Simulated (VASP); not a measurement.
# GaW22Se48 (a cell with a defect) in VASP: single point with PBE

Aim: the single point of GaW22Se48 (a cell with a defect) with PBE.

Program: VASP 6.6.1. These are calculated values, not measurements. Logs are shortened: lines on timing, memory, paths and dates and some standing lists are left out, and cuts for length are marked.

### Step 1. The cell of the first run

The cell holds a defect, 71 atoms: a = 11.258 Å, b = 11.258 Å, c = 12.826 Å, α = 90.00°, β = 90.00°, γ = 120.00°.

### Step 2. Single point, PBE, collinear spin

The input, INCAR:

```
SYSTEM = GaW22Se48
PREC = Accurate
ENCUT = 400
EDIFF = 1E-6
ISMEAR = -1
SIGMA = 0.01
LREAL = Auto
LASPH = .True.
NELM = 200
ALGO = Normal
ISIF = 2
LWAVE = .False.
LCHARG = .False.
ISPIN = 2
MAGMOM = 0.014 0.014 0.014 0.014 0.014 0.014 0.014 0.014 0.014 0.014 0.014 0.014 0.014 0.014 0.014 0.014 0.014 0.014 0.014 0.014 0.014 0.014 0.014 0.014 0.014 0.014 0.014 0.014 0.014 0.014 0.014 0.014 0.014 0.014 0.014 0.014 0.014 0.014 0.014 0.014 0.014 0.014 0.014 0.014 0.014 0.014 0.014 0.014 0.014 0.014 0.014 0.014 0.014 0.014 0.014 0.014 0.014 0.014 0.014 0.014 0.014 0.014 0.014 0.014 0.014 0.014 0.014 0.014 0.014 0.014 0.014
LORBIT = 11
NUPDOWN = 1.0
LMAXMIX = 4
GGA = PE
NBANDS = 350
NELECT = 613.0
GGA_COMPAT = .False.
NCORE = 4
```

The input, KPOINTS:

```
Automatic mesh
0
Gamma
  1 1 1
  0.25 0.25 0.25
```

The input, POSCAR:

```
GaW22Se48
1.0
    9.7497821000      5.6290394300      0.0000000000
   -9.7497821900      5.6290392600      0.0000000000
    0.0000000000      0.0000000000     12.8261208300
W Se Ga
22 48 1
Direct
    0.0023890304      0.1686847453      0.7512111517
    0.1687927391      0.0020225505      0.7512461583
    0.3354053166      0.3356898327      0.7510190437
    0.0012194732      0.3315790584      0.2500922954
    0.1718589429      0.1753788148      0.2504077455
    0.3290906430     -0.0026987208      0.2464254034
    0.0018642648      0.6681895091      0.7512384397
    0.1695623568      0.5029234434      0.7508441662
    0.3353185217      0.8352318402      0.7507304139
    0.1667684213      0.6647368775      0.2471914963
    0.3313908691      0.4980478198      0.2486989669
    0.5019270231      0.1686458296      0.7509434947
    0.6688620885      0.0020216470      0.7511262468
    0.8353034854      0.3358620640      0.7512584770
    0.4959306969      0.3252708798      0.2498080318
    0.6671538007      0.1636188535      0.2502298273
    0.8455932159      0.0175696849      0.2536522962
    0.5025575287      0.6689967294      0.7511115892
    0.6694494872      0.5024756996      0.7508349662
    0.8355601109      0.8357604153      0.7506108143
    0.4949680900      0.8358677010      0.2489355154
    0.8378384323      0.4861197981      0.2499541399
    0.0026398690      0.3357596183      0.8830493764
    0.1692198274      0.1684605268      0.8837687677
    0.3348258388      0.0017028041      0.8835998156
    0.0090002737      0.1748127983      0.3867923954
    0.1484278467     -0.0108848418      0.3688454259
    0.3376542198      0.3383215137      0.3829269243
    0.0021970219      0.3355178015      0.6191423818
    0.1689120552      0.1681712166      0.6183468958
    0.3345081377      0.0018773192      0.6182659672
    0.0058598817      0.1710376230      0.1162138592
    0.1638340429     -0.0002100336      0.1166926477
    0.3373504526      0.3366391516      0.1162369371
    0.0014992398      0.8349852440      0.8836664764
    0.1682800051      0.6686146680      0.8837576186
    0.3360515238      0.5027873481      0.8837093577
   -0.0048238691      0.6667464155      0.3733801563
    0.1679858403      0.5017275508      0.3817563443
    0.3267269884      0.8322004312      0.3813584844
    0.0023032322      0.8350719897      0.6185794680
    0.1678665334      0.6685458194      0.6179411612
    0.3360680586      0.5026478794      0.6183388653
   -0.0041816910      0.6605919290      0.1201944080
    0.1678382459      0.4988220487      0.1160957409
    0.3299569783      0.8319258300      0.1144879281
    0.5027209408      0.3359342358      0.8833380061
    0.6683752874      0.1683362132      0.8832839757
    0.8354733137      0.0015028807      0.8838319980
    0.4958014099      0.1595422012      0.3810575360
    0.6659409614     -0.0034828199      0.3817045750
    0.8334647140      0.3252399169      0.3853642941
    0.5022456260      0.3355181019      0.6186398916
    0.6686462423      0.1686145528      0.6188523487
    0.8355141913      0.0023815206      0.6186458950
    0.5007305809      0.1634198615      0.1172181379
    0.6704425740     -0.0021324571      0.1204810106
    0.8331255468      0.3250729587      0.1151451027
    0.5017609845      0.8348624724      0.8836177477
    0.6694091434      0.6692224664      0.8838958521
    0.8352845392      0.5023598634      0.8843747186
    0.5075015069      0.6699969271      0.3754066458
    0.6698071658      0.4900052968      0.3806362083
    0.8457596278      0.8532178379      0.4039367061
    0.5017968014      0.8348893661      0.6183002722
    0.6690352485      0.6690499093      0.6180431406
    0.8358158074      0.5022121420      0.6178831546
    0.5080369195      0.6693074918      0.1224593952
    0.6708465209      0.4984998954      0.1261011043
    0.8596909836      0.8470473086      0.1335539422
   -0.2900666968      0.6896157043      0.2677597573
```

Potentials or basis: VASP PAW PBE potentials, release 64 (W_sv, Se, Ga_d).

The run is started by

```bash
$ cat potpaw_PBE.64/W_sv/POTCAR potpaw_PBE.64/Se/POTCAR potpaw_PBE.64/Ga_d/POTCAR > POTCAR
$ mpirun -np 4 vasp_std > vasp.out
```

OUTCAR:

```text
SYSTEM = GaW22Se48
   PREC = Accurate
   ENCUT = 400
   EDIFF = 1E-6
   ISMEAR = -1
   LREAL = Auto
   LASPH = .True.
   NELM = 200
   ISIF = 2
   ISPIN = 2
   LORBIT = 11
   NUPDOWN = 1.0
   GGA = PE
   NELECT = 613.0

 ion  position               nearest neighbor table
   1  0.002  0.169  0.751-  23 2.53  29 2.53  55 2.53  24 2.53  30 2.54  49 2.54  20 3.25   3 3.25
                             2 3.25  13 3.25   8 3.26  14 3.26
   2  0.169  0.002  0.751-  25 2.53  24 2.53  31 2.53  30 2.53  41 2.53  35 2.54   1 3.25  12 3.25
                            20 3.25   9 3.25   3 3.25   7 3.25
   3  0.335  0.336  0.751-  53 2.53  43 2.53  24 2.53  37 2.53  47 2.53  30 2.54   1 3.25   8 3.25
                            18 3.25  12 3.25   2 3.25  19 3.26
   4  0.001  0.332  0.250-  32 2.51  26 2.52  58 2.54  52 2.54  39 2.54  45 2.55  17 3.06  22 3.10
                             5 3.19  11 3.22  10 3.25  16 3.26
   5  0.172  0.175  0.250-  27 2.49  28 2.51  34 2.52  32 2.52  26 2.53  33 2.58  11 3.15  15 3.16
                            17 3.18   4 3.19   6 3.27
   6  0.329  0.997  0.246-  33 2.51  46 2.52  56 2.52  40 2.53  50 2.53  27 2.53  21 3.19  15 3.20
                            10 3.24   5 3.27  16 3.30
   7  0.002  0.668  0.751-  36 2.53  42 2.53  41 2.53  61 2.53  67 2.53  35 2.53  14 3.24  19 3.24
                             8 3.25   9 3.25   2 3.25  20 3.26
   8  0.170  0.503  0.751-  29 2.53  43 2.53  23 2.53  36 2.53  42 2.53  37 2.53   9 3.24   7 3.25
                            18 3.25   3 3.25   1 3.26  14 3.26
   9  0.335  0.835  0.751-  65 2.53  31 2.53  59 2.53  25 2.54  42 2.54  36 2.54   8 3.24   2 3.25
[... 66 lines left out ...]
  62  0.508  0.670  0.375-  21 2.53  11 2.55  71 2.58
  63  0.670  0.490  0.381-  71 2.52  15 2.54  22 2.54
  64  0.846  0.853  0.404-  71 2.44  17 2.67
  65  0.502  0.835  0.618-   9 2.53  18 2.53  13 2.54
  66  0.669  0.669  0.618-  20 2.53  18 2.53  19 2.54
  67  0.836  0.502  0.618-   7 2.53  19 2.53  14 2.53
  68  0.508  0.669  0.122-  21 2.54  11 2.54
  69  0.671  0.498  0.126-  22 2.52  15 2.52  71 2.68
  70  0.860  0.847  0.134-  71 2.44  17 2.53
  71  0.710  0.690  0.268-  70 2.44  64 2.44  63 2.52  62 2.58  69 2.68

  LATTYP: Found a hexagonal cell.
 ALAT       =    11.2580786950
 C/A-ratio  =     1.1392815042

  Lattice vectors:

 A1 = (   9.7497821000,   5.6290394300,   0.0000000000)
 A2 = (  -9.7497821900,   5.6290392600,   0.0000000000)
 A3 = (   0.0000000000,   0.0000000000,  12.8261208300)

Analysis of symmetry for initial positions (statically):
=====================================================================
 Subroutine PRICEL returns:
 Original cell was already a primitive cell.

 Routine SETGRP: Setting up the symmetry group for a
 hexagonal supercell.

 Subroutine GETGRP returns: Found  1 space group operations
 (whereof  1 operations were pure point group operations)
 out of a pool of 24 trial point group operations.

The static configuration has the point symmetry C_1 .

Analysis of symmetry for dynamics (positions and initial velocities):
=====================================================================
 Subroutine PRICEL returns:
 Original cell was already a primitive cell.

 Routine SETGRP: Setting up the symmetry group for a
 hexagonal supercell.

 Subroutine GETGRP returns: Found  1 space group operations
 (whereof  1 operations were pure point group operations)
 out of a pool of 24 trial point group operations.

The dynamic configuration has the point symmetry C_1 .

Analysis of structural, dynamic, and magnetic symmetry:
=====================================================================
 Subroutine PRICEL returns:
 Original cell was already a primitive cell.

 Routine SETGRP: Setting up the symmetry group for a
 hexagonal supercell.

 Subroutine GETGRP returns: Found  1 space group operations
 (whereof  1 operations were pure point group operations)
 out of a pool of 24 trial point group operations.

[... 229 lines left out ...]
   PSTRESS=    0.0 pullay stress
   NELECT =     613.0000    total number of electrons
   NUPDOWN=       1.0000    fix difference up-down
   EMIN   =  10.00;   EMAX   =-10.00  energy-range for DOS
   EFERMI =   0.00;   METHOD = LEGACY
   ISMEAR =    -1;   SIGMA  =   0.01  broadening in eV -4-tet -1-fermi 0-gaus
   EFERMI_NEDOS =   21; number of points for ismear=-14 and -15
   IALGO  =     38    algorithm
   IMIX   =      4    mixing-type and parameters
     AMIX     =   0.40;   BMIX     =  1.00
     AMIX_MAG =   1.60;   BMIX_MAG =  1.00
  volume/ion in A,a.u.               =      19.83       133.81
  Fermi-wavevector in a.u.,A,eV,Ry     =   1.240824  2.344817 20.948128  1.539644
  Thomas-Fermi vector in A             =   2.375248
   LORBIT       =     11    0 simple, 1 ext, 2 COOP (PROOUT), +10 PAW based schemes
   GGA     = PE    functional components
   LHFCALC =     F    Hartree Fock is set to
   AEXX    =    0.0000 exact exchange contribution
   IVDW    =     0    specifies the selected vdW correction
   LEPSILON=     F    determine dielectric tensor
   LRPA    =     F    only Hartree local field effects (RPA)
 spin polarized calculation
  energy-cutoff  :      400.00
  volume of cell :     1407.84
 maximum number of plane-waves:     25566
 NGX is ok and might be reduce to    80
   NGX = 37   NGY = 37   NGZ = 41

 number of electron     613.0000008 magnetization       0.9999938

 Free energy of the ion-electron system (eV)
  ---------------------------------------------------
  ext. energy  EPLUGINS =         0.00000000
  ---------------------------------------------------
  free energy    TOTEN  =      -459.75631225 eV

  energy without entropy =     -459.75590097  energy(sigma->0) =     -459.75610661

 E-fermi :   7.0089     XC(G=0): -10.9166

 val. band max:        7.0610043320   @ k =   0.5000   0.2500   0.2500
 cond. band min:       7.0954493946   @ k =  -0.2500   0.5000   0.2500
 fundamental gap:      0.0344450626
 Fermi energy:         7.1072807605

 spin component 1

 k-point     1 :       0.2500    0.2500    0.2500
  band No.  band energies     occupation
      1     -68.1931      1.00000
      2     -68.1896      1.00000
      3     -68.1864      1.00000
      4     -68.1791      1.00000
      5     -68.1746      1.00000
      6     -68.1723      1.00000
[... 1915 lines left out ...]
    317       8.0196      0.00000
    318       8.0842      0.00000
 Fermi energy:         7.0089069036

 spin component 2

 k-point     1 :       0.2500    0.2500    0.2500
  band No.  band energies     occupation
      1     -68.1920      1.00000
      2     -68.1884      1.00000
      3     -68.1851      1.00000
      4     -68.1784      1.00000
      5     -68.1733      1.00000
      6     -68.1716      1.00000
[... 1915 lines left out ...]
    317       8.0297      0.00000
    318       8.0894      0.00000
 [bands above 318 left out]

------------------------ aborting loop because EDIFF is reached ----------------------------------------

  FORCE on cell =-STRESS in cart. coord.  units (eV):
  Direction    XX          YY          ZZ          XY          YZ          ZX
  --------------------------------------------------------------------------------------
  -------------------------------------------------------------------------------------
  Total      104.9804802    103.6487010     80.2215706    -10.2933163      0.0866940     -0.6304377
  in kB      119.4715832    117.9559703     91.2950486    -11.7141662      0.0986609     -0.7174610
  external PRESSURE =     109.5742007 kB  Pullay stress =       0.0000000 kB

 VOLUME and BASIS-vectors are now :
 -----------------------------------------------------------------------------
  energy-cutoff  :      400.00
  volume of cell :     1407.84
      direct lattice vectors                 reciprocal lattice vectors
     9.749782100  5.629039430  0.000000000     0.051283196  0.088825103  0.000000000
    -9.749782190  5.629039260  0.000000000    -0.051283198  0.088825103  0.000000000
     0.000000000  0.000000000 12.826120830     0.000000000  0.000000000  0.077965896

 POSITION                                       TOTAL-FORCE (eV/Angst)
 -----------------------------------------------------------------------------------
     -1.62135      0.96298      9.63513         0.020098     -0.018285      0.020425
      1.62597      0.96153      9.63557        -0.006240     -0.033493      0.013278
     -0.00277      3.77762      9.63266         0.025841     -0.026932      0.002253
     -3.22093      1.87334      3.20771        -0.108050      0.199639     -0.044886
     -0.03432      1.95461      3.21176         0.030667     -0.072285     -0.008277
     -6.51491      7.46631      3.16068        -0.006564      0.176959     -0.029816
[... 63 lines left out ...]
      0.12327      9.60730      1.71298         0.093063      0.120623      0.050779
      0.19809      7.87812      3.43432        -0.216872     -0.180942     -0.033108
 -----------------------------------------------------------------------------------
    total drift:                               -0.017525      0.025157      0.052638

  FREE ENERGIE OF THE ION-ELECTRON SYSTEM (eV)
  ---------------------------------------------------
  free  energy   TOTEN  =      -459.7563122537 eV

  energy  without entropy=     -459.7559009728  energy(sigma->0) =     -459.75610661

 total charge

# of ion       s       p       d       tot
------------------------------------------
    1        2.316   6.282   3.425  12.024
    2        2.316   6.284   3.427  12.027
    3        2.315   6.282   3.423  12.021
    4        2.312   6.290   3.448  12.050
    5        2.315   6.287   3.444  12.046
    6        2.321   6.283   3.416  12.020
[... 63 lines left out ...]
   70        1.489   2.320   0.047   3.856
   71        0.866   0.670  10.069  11.605
--------------------------------------------------
tot        122.942 252.333  88.979 464.254

 magnetization (x)

# of ion       s       p       d       tot
------------------------------------------
    1        0.000   0.000   0.002   0.002
    2        0.000   0.000   0.003   0.003
    3        0.000   0.000   0.003   0.004
    4        0.001   0.000   0.007   0.008
    5        0.002   0.003   0.072   0.076
    6        0.001   0.001   0.020   0.023
[... 63 lines left out ...]
   70        0.006   0.136   0.001   0.143
   71       -0.001  -0.000   0.001  -0.000
--------------------------------------------------
tot          0.031   0.323   0.341   0.695
```

It took 38 min on 4 MPI ranks of Intel Xeon Platinum 8375C at 2.90GHz (Ice Lake), shared host; peak memory 0.9 GiB.

Results:

```
Free energy                                           : -459.7563 eV
Largest force                                         : 0.284 eV/Å
Net moment                                            : 1.00 μB per cell
Site moments                                          : W +0.00, +0.01, +0.08, +0.02, +0.05, +0.03 (each value once); Se +0.00, +0.01, +0.04, +0.08, -0.00, +0.14 (each value once); Ga -0.00 μB
Valence electrons inside the program's atomic spheres : W 12.02, 12.03, 12.05, 12.04, 12.06 (each value once); Se 3.92, 3.94, 3.86, 3.87, 3.93, 3.89, 3.90, 3.91 (each value once); Ga 11.61
```

Forces on the atoms (eV/Å):
```
W    0.020 -0.018  0.020
W   -0.006 -0.033  0.013
W    0.026 -0.027  0.002
W   -0.108  0.200 -0.045
W    0.031 -0.072 -0.008
W   -0.007  0.177 -0.030
W    0.011 -0.039  0.010
W   -0.003 -0.046  0.006
W   -0.022 -0.028  0.004
W    0.096  0.030  0.064
W   -0.030 -0.017 -0.044
W   -0.017 -0.058  0.003
W    0.017 -0.048  0.026
W   -0.009 -0.010 -0.021
W    0.118 -0.017  0.005
W    0.018  0.047 -0.015
W   -0.044 -0.189 -0.020
W    0.017 -0.035 -0.007
W    0.010 -0.037  0.030
W    0.003 -0.043  0.012
W   -0.084  0.078  0.073
W    0.029 -0.005  0.002
Se  -0.002  0.003  0.046
Se  -0.011  0.005  0.048
Se  -0.009  0.031  0.053
Se   0.044 -0.024  0.078
Se  -0.010 -0.001 -0.003
Se   0.033 -0.004  0.064
Se   0.003  0.015 -0.044
Se  -0.005  0.017 -0.048
Se   0.022  0.017 -0.053
Se   0.015 -0.034 -0.076
Se   0.007  0.029 -0.030
Se   0.052  0.008 -0.065
Se   0.010  0.022  0.051
Se   0.004  0.002  0.055
Se   0.004  0.019  0.046
Se  -0.056 -0.019  0.075
Se   0.006 -0.005  0.000
Se  -0.024  0.016  0.029
Se  -0.007  0.012 -0.053
Se   0.009  0.020 -0.042
Se   0.007  0.010 -0.049
Se  -0.097  0.003 -0.097
Se  -0.011 -0.035  0.002
Se  -0.011  0.007 -0.065
Se   0.005  0.003  0.057
Se  -0.006  0.013  0.065
Se  -0.006  0.014  0.050
Se  -0.014 -0.035  0.130
Se  -0.008  0.029  0.054
Se   0.039  0.005  0.064
Se  -0.006  0.024 -0.058
Se   0.001  0.003 -0.059
Se   0.007  0.004 -0.073
Se  -0.002 -0.047 -0.131
Se  -0.014  0.018 -0.048
Se   0.053 -0.009 -0.054
Se  -0.002  0.014  0.050
Se   0.001  0.020  0.043
Se   0.016  0.011  0.047
Se   0.046 -0.002  0.076
Se  -0.066 -0.005  0.007
Se   0.033  0.043 -0.008
Se  -0.003  0.021 -0.052
Se   0.003  0.023 -0.072
Se  -0.005  0.025 -0.052
Se   0.085 -0.036 -0.033
Se  -0.074 -0.002 -0.025
Se   0.093  0.121  0.051
Ga  -0.217 -0.181 -0.033
```

Caveat: the cell carries a net charge on a neutralising background, which shifts energy and pressure; the cell is charged against a uniform background, so pressure and absolute levels hang on convention; spin-orbit coupling is left out, which moves the levels of the heavy elements; the total moment is fixed, so each spin has its own Fermi level and the state may be an excited one.
